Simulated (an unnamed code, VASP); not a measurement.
One calculation of SnO2, two programs

```
Sn O
1.0
     0.00000    0.00000   -3.20071
    -4.75982    0.00000    0.00000
     0.00000    9.52012   -0.64014
Sn O
4 8
Direct
  0.45970 0.50000 0.20150
  0.35970 0.50000 0.70150
  0.90970 0.00000 0.45150
  0.80970 0.00000 0.95150
  0.97910 0.69414 0.10448
  0.87910 0.69414 0.60448
  0.49030 0.19414 0.04852
  0.39030 0.19414 0.54852
  0.42910 0.80586 0.35448
  0.32910 0.80586 0.85448
  0.94030 0.30586 0.29852
  0.84030 0.30586 0.79852
```

Alike in both runs: task single point; functional r2SCAN; k mesh 8 × 6 × 3; occupations gaussian, width 0.05 eV; no spin polarisation.

```csv
,VASP,unnamed code
version,VASP 6.6.1,unnamed code
potentials or method,"VASP PAW PBE potentials, release 64 (Sn_d, O)","scalar-relativistic, plane waves, PAW"
plane-wave cutoff (eV),520,500
valence electrons in the cell,104,104
```

```tsv
	VASP	unnamed code	unnamed code less VASP
gap on the k mesh at the Fermi level (eV)	1.80	1.78	-0.015
least direct gap on the mesh (eV)	1.80	1.78	-0.015
pressure (GPa)	10.1	9.7	-0.41
traceless stress, the component that is largest in VASP (GPa)	12.03	12.53	+0.497
rms of the force components (eV/Å)	3.730	3.961	+0.2309
```

VASP's potentials were made for PBE, not for r2SCAN. Atom by atom the forces differ by 0.233 eV/Å (rms over components).

Cost of the runs:

- unnamed code: 32 s of wall time on 2 threads of an Intel Xeon 6975P-C (Granite Rapids), started by `dft run input.yaml --threads 2 --pin off --max-ram 5120MiB --backend cpu --events-out ev --progress --plain --runs-dir out`.

Each time is that of a single run on a shared host, so it is rough. A time includes anything else that the run computed. The unnamed code was a development build.
